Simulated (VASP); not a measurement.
Input of a VASP 6.6.1 run:

INCAR

```
PREC     = Accurate       # precision mode
ENCUT    = 700            # plane-wave cutoff, eV
EDIFF    = 1E-6           # SCF threshold, eV
ISMEAR   = 1              # smearing method
SIGMA    = 0.0544         # smearing width, eV
LREAL    = False          # projectors in reciprocal space
LASPH    = True           # aspherical terms in the spheres
NELM     = 120            # most SCF steps
ALGO     = Normal         # electronic algorithm
ISIF     = 2              # what is computed and relaxed
LWAVE    = False          # write WAVECAR
LCHARG   = False          # write CHGCAR
GGA      = PE             # functional
NBANDS   = 71             # bands
GGA_COMPAT= False
```

KPOINTS

```
regular mesh
0
Gamma
  4 4 6
```

The input POSCAR:

```
NbAsO5
1.0
    6.5118750000      0.0000000000      0.0000000000
    0.0000000000      6.5118750000      0.0000000000
    0.0000000000      0.0000000000      4.1801760000
Nb O As
2 10 2
Direct
    0.2500000000      0.2500000000      0.7818000000
    0.7500000000      0.7500000000      0.2182000000
    0.2500000000      0.2500000000      0.2058000000
    0.7500000000      0.7500000000      0.7942000000
    0.7694000000      0.4443000000      0.2866000000
    0.0557000000      0.7694000000      0.2866000000
    0.7306000000      0.0557000000      0.2866000000
    0.4443000000      0.7306000000      0.2866000000
    0.2306000000      0.5557000000      0.7134000000
    0.9443000000      0.2306000000      0.7134000000
    0.2694000000      0.9443000000      0.7134000000
    0.5557000000      0.2694000000      0.7134000000
    0.2500000000      0.7500000000      0.5000000000
    0.7500000000      0.2500000000      0.5000000000
```

Potentials or basis: VASP PAW PBE potentials, release 64 (Nb_sv, O, As_d).

Launch:

```sh
$ cat potpaw_PBE.64/Nb_sv/POTCAR potpaw_PBE.64/O/POTCAR potpaw_PBE.64/As_d/POTCAR > POTCAR
$ mpirun -np 1 vasp_std > vasp.out
```

What does it give for the largest force?

7.400 eV/Å.

What does it give for the band gap on the k mesh?

3.51 eV (least direct gap 3.72 eV).

Estimate the pressure.

24.3 GPa.

Forces on the atoms (eV/Å):
```
Nb   0.000  0.000  0.120
Nb   0.000  0.000 -0.120
O    0.000  0.000 -0.266
O    0.000  0.000  0.266
O    0.519  6.190 -4.023
O   -6.190  0.519 -4.023
O   -0.519 -6.190 -4.023
O    6.190 -0.519 -4.023
O   -0.519 -6.190  4.023
O    6.190 -0.519  4.023
O    0.519  6.190  4.023
O   -6.190  0.519  4.023
As   0.000  0.000  0.000
As   0.000  0.000  0.000
```

Caveat: the cell stands under pressure; forces of over 1 eV/Å act on the atoms, so gaps and moduli don't describe the material at rest. A k mesh can miss the band edges.

Cost: the PBE single point behind this (14 atoms in its input) took 14 min of wall time on one MPI rank of Intel Xeon Platinum 8375C (Ice Lake). The host was shared, so the time is rough.
